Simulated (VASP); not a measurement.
Input of a VASP 6.6.1 run:

The input INCAR:

```
SYSTEM = Co
  PREC = Accurate
  ENCUT = 520
  EDIFF = 1E-7
  ISMEAR = -1
  SIGMA = 0.13605693000000002
  LREAL = .FALSE.
  LASPH = .TRUE.
  NELM = 60
  ALGO = Normal
  ISIF = 2
  LWAVE = .FALSE.
  LCHARG = .FALSE.
  GGA = PE
  NBANDS = 10
```

File KPOINTS:

```
Automatic mesh
0
G
  17 17 17
  0 0 0
```

The input POSCAR:

```
Co
1.0
   -1.3846103593      1.3846103593      1.3846103593
    1.3846103593     -1.3846103593      1.3846103593
    1.3846103593      1.3846103593     -1.3846103593
Co
1
Direct
    0.0000000000      0.0000000000      0.0000000000
```

Potentials or basis: VASP PAW PBE potentials, release 64 (Co).

Launch:

```sh
$ cat potpaw_PBE.64/Co/POTCAR > POTCAR
$ mpirun -np 1 vasp_std > vasp.out
```

Task: Estimate the pressure.

Result: -0.8 GPa.

Caveat: the run has no spin polarisation. Spin polarisation is off, so any magnetic state and its effect on volume and gap are missing.

Run time: the PBE single point behind this took 19 s of wall time on one MPI rank of AMD EPYC 7R43 (Zen 3). The host was shared, so the time is rough.
